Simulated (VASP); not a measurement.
# W16F in VASP: single point with PBEsol

Aim: the single point of W16F with PBEsol.

All numbers are computed with VASP 6.6.1; they aren't measurements. Logs are shortened: lines on timing, memory, paths and dates and some standing lists are left out, and cuts for length are marked.

### Step 1. The cell of the first run

The cell holds a slab with vacuum, 17 atoms: a = 6.320 Å, b = 5.473 Å, c = 18.703 Å, α = 90.00°, β = 90.00°, γ = 54.74°.

### Step 2. Single point, PBEsol

Contents of INCAR:

```
ALGO = Normal ; EDIFF = 1E-6
ENCUT = 520 ; GGA = PS
ISIF = 2 ; ISMEAR = 0
LASPH = True ; LCHARG = False
LREAL = Auto ; LWAVE = False
NBANDS = 130 ; NELM = 80
PREC = Accurate ; SIGMA = 0.1
```

Contents of KPOINTS:

```
k-points
0
Gamma
  3 4 1
```

Contents of POSCAR:

```
W16F
1.0
    6.3200000000      0.0000000000      0.0000000000
    3.1600000000      4.4689150000      0.0000000000
    0.0000000000      0.0000000000     18.7033720000
W F
16 1
Direct
   -0.2499999441      0.4999998881      0.0534662947
    0.2500000559      0.4999998881      0.0534662947
   -0.2500000000      1.0000000000      0.0534662947
    0.2500000000      1.0000000000      0.0534662947
   -0.0001736995      0.0009597408      0.1685873007
    0.4998357152      0.0009219240      0.1688082235
   -0.0001888642      0.5010381715      0.1700319065
    0.4998267856      0.5009907326      0.1689238176
   -0.2488442139      0.5004874785      0.2880357082
    0.2481083519      0.5032861444      0.2880038958
   -0.2548180876      1.0104099093      0.2889669307
    0.2540235872      0.9936658003      0.2890048383
   -0.0009667565      0.0032714876      0.4016397685
    0.4993522961      0.0036583824      0.4012298424
   -0.0004997800      0.5028419650      0.4022243155
    0.4992383285      0.5036119506      0.4172301658
    0.4953487988      0.5161476555      0.5174777575
```

Potentials or basis: VASP PAW PBE potentials, release 64 (W_sv, F).

The run is started by

```console
$ cat potpaw_PBE.64/W_sv/POTCAR potpaw_PBE.64/F/POTCAR > POTCAR
$ mpirun -np 1 vasp_std > vasp.out
```

OUTCAR:

```text
EDIFF = 1E-6
   ENCUT = 520
   GGA = PS
   ISIF = 2
   ISMEAR = 0
   LASPH = True
   LREAL = Auto
   NELM = 80
   PREC = Accurate

 ion  position               nearest neighbor table
   1  0.750  0.500  0.053-   8 2.67   7 2.69   3 2.74   4 2.74   4 2.74   3 2.74   5 3.10   6 3.11
                             2 3.16   2 3.16
   2  0.250  0.500  0.053-   8 2.68   7 2.69   4 2.74   3 2.74   3 2.74   4 2.74   6 3.10   5 3.11
                             1 3.16   1 3.16
   3  0.750  0.000  0.053-   5 2.67   6 2.67   1 2.74   2 2.74   2 2.74   1 2.74   8 3.11   7 3.12
                             4 3.16   4 3.16
   4  0.250  0.000  0.053-   5 2.67   6 2.68   2 2.74   1 2.74   1 2.74   2 2.74   8 3.10   7 3.13
                             3 3.16   3 3.16
   5  1.000  0.001  0.169-   4 2.67   3 2.67   7 2.74   8 2.74   8 2.74   7 2.74  11 2.75  12 2.75
                             1 3.10   2 3.11  10 3.15   9 3.16   6 3.16   6 3.16
   6  0.500  0.001  0.169-   3 2.67   4 2.68   8 2.74   7 2.74   8 2.74   7 2.74  12 2.75  11 2.75
                             2 3.10   1 3.11   9 3.16   5 3.16   5 3.16  10 3.16
   7  1.000  0.501  0.170-   2 2.69   1 2.69   9 2.71  10 2.71   5 2.74   6 2.74   6 2.74   5 2.74
                             3 3.12   4 3.13   8 3.16   8 3.16  12 3.18  11 3.18
   8  0.500  0.501  0.169-   1 2.67   2 2.68  10 2.73   9 2.74   6 2.74   5 2.74   5 2.74   6 2.74
                             4 3.10   3 3.11  11 3.14  12 3.15   7 3.16   7 3.16
   9  0.751  0.500  0.288-  15 2.65  11 2.70   7 2.71  12 2.71   8 2.74  12 2.76  11 2.77  16 2.89
                            13 3.07  14 3.09  10 3.15   6 3.16   5 3.16  10 3.17
  10  0.248  0.503  0.288-  15 2.65  12 2.71   7 2.71  11 2.71   8 2.73  11 2.76  12 2.77  16 2.89
                            14 3.08  13 3.08   9 3.15   5 3.15   6 3.16   9 3.17
  11  0.745  0.010  0.289-  14 2.62  13 2.64   9 2.70  10 2.71   6 2.75   5 2.75  10 2.76   9 2.77
                            15 3.10   8 3.14  12 3.16  12 3.16   7 3.18  16 3.26
  12  0.254  0.994  0.289-  14 2.63  13 2.63  10 2.71   9 2.71   6 2.75   5 2.75   9 2.76  10 2.77
                            15 3.11   8 3.15  11 3.16  11 3.16   7 3.18  16 3.25
  13  0.999  0.003  0.402-  12 2.63  11 2.64  15 2.74  15 2.74  16 2.75  16 2.75   9 3.07  10 3.08
                            14 3.16  14 3.16
  14  0.499  0.004  0.401-  11 2.62  12 2.63  15 2.73  15 2.74  16 2.75  16 2.75  10 3.08   9 3.09
                            13 3.16  13 3.16
  15  1.000  0.503  0.402-  10 2.65   9 2.65  14 2.73  13 2.74  13 2.74  14 2.74  11 3.10  12 3.11
                            16 3.17  16 3.17
  16  0.499  0.504  0.417-  17 1.88  13 2.75  13 2.75  14 2.75  14 2.75   9 2.89  10 2.89  15 3.17
                            15 3.17  12 3.25  11 3.26
  17  0.495  0.516  0.517-  16 1.88

  LATTYP: Found a base centered orthorhombic cell.
 ALAT       =     6.3200000000
 B/A-ratio  =     1.4142136076
 C/A-ratio  =     2.9593943038

  Lattice vectors:

 A1 = (   3.1600000000,  -4.4689150000,   0.0000000000)
 A2 = (   3.1600000000,   4.4689150000,   0.0000000000)
 A3 = (   0.0000000000,   0.0000000000,  18.7033720000)

Analysis of symmetry for initial positions (statically):
=====================================================================
 Subroutine PRICEL returns:
 Original cell was already a primitive cell.

 Routine SETGRP: Setting up the symmetry group for a
 base centered orthorhombic supercell.

 Subroutine GETGRP returns: Found  1 space group operations
 (whereof  1 operations were pure point group operations)
 out of a pool of  8 trial point group operations.

The static configuration has the point symmetry C_1 .

Analysis of symmetry for dynamics (positions and initial velocities):
=====================================================================
 Subroutine PRICEL returns:
 Original cell was already a primitive cell.

 Routine SETGRP: Setting up the symmetry group for a
 base centered orthorhombic supercell.

 Subroutine GETGRP returns: Found  1 space group operations
 (whereof  1 operations were pure point group operations)
 out of a pool of  8 trial point group operations.

The dynamic configuration has the point symmetry C_1 .

 Subroutine INISYM returns: Found  1 space group operations
 (whereof  1 operations are pure point group operations),
 and found     1 'primitive' translations

----------------------------------------------------------------------------------------

                                     Primitive cell

  volume of cell :     528.2495

  direct lattice vectors                    reciprocal lattice vectors
[... 57 lines left out ...]
     0.052742616 -0.037294660  0.000000000     0.333333333  0.000000000  0.000000000
     0.000000000  0.055941990  0.000000000     0.000000000  0.250000000  0.000000000
     0.000000000  0.000000000  0.053466295     0.000000000  0.000000000  1.000000000

  Length of vectors
     0.064596248  0.055941990  0.053466295

  Shift w.r.t. Gamma in fractional coordinates (k-lattice)
     0.000000000  0.000000000  0.000000000

 WARNING: IBZKPT: internal override: KBLOWUP is changed to .FALSE.
      ... skipping the blow-up phase ...

 Subroutine IBZKPT returns following result:
 ===========================================

 Found      7 irreducible k-points:

 Following reciprocal coordinates:
            Coordinates               Weight
  0.000000  0.000000  0.000000      1.000000
  0.333333  0.000000  0.000000      2.000000
  0.000000  0.250000  0.000000      2.000000
  0.333333  0.250000  0.000000      2.000000
 -0.333333  0.250000  0.000000      2.000000
  0.000000  0.500000  0.000000      1.000000
  0.333333  0.500000  0.000000      2.000000
   k-points           NKPTS =      7   k-points in BZ     NKDIM =      7   number of bands    NBANDS=    130
   number of dos      NEDOS =    301   number of ions     NIONS =     17
   total plane-waves  NPLWV = 282240
   dimension x,y,z NGX =    48 NGY =   42 NGZ =  140
   dimension x,y,z NGXF=    96 NGYF=   84 NGZF=  280
   ions per type =              16   1
   NGX,Y,Z   is equivalent  to a cutoff of  12.63, 12.76, 12.44 a.u.
   NGXF,Y,Z  is equivalent  to a cutoff of  25.25, 25.51, 24.89 a.u.
 SYSTEM =  unknown system
   PREC   = accura    normal or accurate (medium, high low for compatibility)
   ISTART =      0    job   : 0-new  1-cont  2-samecut
   ICHARG =      2    charge: 1-file 2-atom 10-const
   ISPIN  =      1    spin polarized calculation?
   LNONCOLLINEAR =      F non collinear calculations
   LSORBIT =      F    spin-orbit coupling
   LASPH  =      T    aspherical Exc in radial PAW
   ENCUT  =  520.0 eV  38.22 Ry    6.18 a.u.  11.75 10.18 34.78*2*pi/ulx,y,z
   NELM   =     80;   NELMIN=  2; NELMDL= -5     # of ELM steps
   EDIFF  = 0.1E-05   stopping-criterion for ELM
   LREAL  =      T    real-space projection
   EDIFFG = 0.1E-04   stopping-criterion for IOM
   NSW    =      0    number of steps for IOM
   IBRION =     -1    ionic relax: 0-MD 1-quasi-New 2-CG
   NFREE  =      0    steps in history (QN), initial steepest desc. (CG)
   ISIF   =      2    stress and relaxation
   ISYM   =      2    0-nonsym 1-usesym 2-fastsym
   POTIM  = 0.5000    time-step for ionic-motion
   TEBEG  =    0.0;   TEEND  =   0.0 temperature during run
   PSTRESS=    0.0 pullay stress
   NELECT =     231.0000    total number of electrons
   NUPDOWN=      -1.0000    fix difference up-down
   EMIN   =  10.00;   EMAX   =-10.00  energy-range for DOS
   EFERMI =   0.00;   METHOD = LEGACY
   ISMEAR =     0;   SIGMA  =   0.10  broadening in eV -4-tet -1-fermi 0-gaus
   EFERMI_NEDOS =   21; number of points for ismear=-14 and -15
   IALGO  =     38    algorithm
   IMIX   =      4    mixing-type and parameters
     AMIX     =   0.40;   BMIX     =  1.00
     AMIX_MAG =   1.60;   BMIX_MAG =  1.00
  volume/ion in A,a.u.               =      31.07       209.69
  Fermi-wavevector in a.u.,A,eV,Ry     =   1.242603  2.348180 21.008248  1.544063
  Thomas-Fermi vector in A             =   2.376950
   LORBIT       =      0    0 simple, 1 ext, 2 COOP (PROOUT), +10 PAW based schemes
   GGA     = PS    functional components
   LHFCALC =     F    Hartree Fock is set to
   AEXX    =    0.0000 exact exchange contribution
   IVDW    =     0    specifies the selected vdW correction
   LEPSILON=     F    determine dielectric tensor
   LRPA    =     F    only Hartree local field effects (RPA)
 non-spin polarized calculation
 Gauss-broadening in eV      SIGMA  =   0.10
  energy-cutoff  :      520.00
  volume of cell :      528.25
 maximum number of plane-waves:     14263
   NGX = 23   NGY = 21   NGZ = 69

 number of electron     231.0000008 magnetization

 Free energy of the ion-electron system (eV)
  ---------------------------------------------------
  ext. energy  EPLUGINS =         0.00000000
  ---------------------------------------------------
  free energy    TOTEN  =      -214.22121008 eV

  energy without entropy =     -214.17623525  energy(sigma->0) =     -214.19872267

 E-fermi :   2.9271     XC(G=0):  -7.7875

 val. band max:        2.9026057423   @ k =   0.0000   0.5000   0.0000
 cond. band min:       2.9816184546   @ k =   0.3333   0.0000   0.0000
 fundamental gap:      0.0790127122
 Fermi energy:         2.9270805222

 k-point     1 :       0.0000    0.0000    0.0000
  band No.  band energies     occupation
      1     -71.5753      2.00000
      2     -71.1735      2.00000
      3     -71.1097      2.00000
      4     -71.0667      2.00000
      5     -71.0639      2.00000
      6     -71.0500      2.00000
[... 899 lines left out ...]
    126       4.0917      0.00000
    127       4.2428      0.00000
 [bands above 127 left out]

------------------------ aborting loop because EDIFF is reached ----------------------------------------

  FORCE on cell =-STRESS in cart. coord.  units (eV):
  Direction    XX          YY          ZZ          XY          YZ          ZX
  --------------------------------------------------------------------------------------
  -------------------------------------------------------------------------------------
  Total      -19.4068708    -15.8755307      1.4702306      1.1927572     -0.4403860     -0.1656561
  in kB      -58.8609153    -48.1503833      4.4592001      3.6176251     -1.3356880     -0.5024338
  external PRESSURE =     -34.1840328 kB  Pullay stress =       0.0000000 kB

 VOLUME and BASIS-vectors are now :
 -----------------------------------------------------------------------------
  energy-cutoff  :      520.00
  volume of cell :      528.25
      direct lattice vectors                 reciprocal lattice vectors
     6.320000000  0.000000000  0.000000000     0.158227848 -0.111883981  0.000000000
     3.160000000  4.468915000  0.000000000     0.000000000  0.223767962  0.000000000
     0.000000000  0.000000000 18.703372000     0.000000000  0.000000000  0.053466295

 POSITION                                       TOTAL-FORCE (eV/Angst)
 -----------------------------------------------------------------------------------
      6.32000      2.23446      1.00000        -0.027582      0.047164     -0.136914
      3.16000      2.23446      1.00000         0.038282     -0.010300     -0.135351
      4.74000      0.00000      1.00000         0.028209     -0.092582      0.059761
      1.58000      0.00000      1.00000        -0.016155      0.118462      0.056187
      6.32194      0.00429      3.15315         0.000681      0.000569      0.004828
      3.16187      0.00412      3.15728         0.000779      0.000409      0.002733
[... 9 lines left out ...]
      4.74660      2.25060      7.80361        -0.006940     -0.020692     -0.341205
      4.76163      2.30662      9.67858        -0.013071     -0.030536      0.366762
 -----------------------------------------------------------------------------------
    total drift:                               -0.005007     -0.008389     -0.001832

  FREE ENERGIE OF THE ION-ELECTRON SYSTEM (eV)
  ---------------------------------------------------
  free  energy   TOTEN  =      -214.2212100780 eV

  energy  without entropy=     -214.1762352528  energy(sigma->0) =     -214.19872267
```

Run time: 32 min. Hardware: 1 thread of Intel Xeon 8481C, shared host; peak memory 0.76 GiB.

What came out:

- Free energy: -214.2212 eV
- Largest force: 0.368 eV/Å
- Band gap on the k mesh: zero (an odd number of electrons rules out a gap without spin polarisation)

Forces on the atoms (eV/Å):
```
W   -0.028  0.047 -0.137
W    0.038 -0.010 -0.135
W    0.028 -0.093  0.060
W   -0.016  0.118  0.056
W    0.001  0.001  0.005
W    0.001  0.000  0.003
W    0.001 -0.002 -0.001
W    0.001 -0.001  0.001
W   -0.010  0.003  0.005
W    0.006 -0.001  0.006
W   -0.002 -0.002 -0.010
W   -0.003 -0.002 -0.008
W    0.002 -0.003  0.043
W    0.000  0.001  0.047
W    0.000 -0.007  0.041
W   -0.007 -0.021 -0.341
F   -0.013 -0.031  0.367
```

Caveat: there is no dipole correction, which matters where the two faces differ; the PAW data sets were made with another functional, which shifts forces and pressure a little; spin-orbit coupling is left out, which moves the levels of the heavy elements.

The gap in the log of VASP goes by the Fermi energy; the results here count the filled bands.